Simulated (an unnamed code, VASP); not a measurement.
Two plane-wave programs on MgGeSb2

```
CELL_PARAMETERS angstrom
2.23642 1.29120 7.37041
-2.23642 1.29120 7.37041
0.00000 -2.58240 7.37041
ATOMIC_POSITIONS crystal
Mg 0.00520 0.00520 0.00520
Ge 0.49390 0.49390 0.49390
Sb 0.37621 0.37621 0.37621
Sb 0.87469 0.87469 0.87469
```

Alike in both runs: task single point; functional PBE; k mesh 6 × 6 × 6; occupations fermi-dirac, width 0.02 eV; no spin polarisation.

```csv
,VASP,unnamed code
version,VASP 6.6.1,unnamed code
potentials or method,"VASP PAW PBE potentials, release 64 (Mg, Ge_d, Sb)","plane waves, PAW"
plane-wave cutoff (eV),600,420
valence electrons in the cell,26,54
```

VASP gave:

* pressure (GPa): 1.3
* traceless stress, the component that is largest in VASP (GPa): 0.09
* rms of the force components (eV/Å): 0.037

**Question.** Estimate the unnamed code's values.

**Answer.** Pressure (GPa): 1.2; traceless stress, the component that is largest in VASP (GPa): 0.09; rms of the force components (eV/Å): 0.028.

Atom by atom the forces differ by 0.009 eV/Å (rms over components). VASP's potentials hold 26 valence electrons a cell and the unnamed code's 54, so a difference there can come from the potentials and not from the codes.

Neither program's run includes spin-orbit coupling.

Time and hardware:

|  | VASP | unnamed code |
| --- | --- | --- |
| wall time | not given | 6.6 s |
| run on | 1 core | 2 threads |
| processor | Intel Xeon 8259CL | Arm Neoverse V1 |
| launch command | `mpirun -np 1 vasp_std > vasp.out` | `dft run input.yaml --threads 2 --pin off --max-ram 2764MiB --backend cpu --events-out ev --progress --plain --runs-dir out` |

Each run was timed once on a shared host, so it is rough. A time includes anything else that the run computed. The unnamed code was a development build.
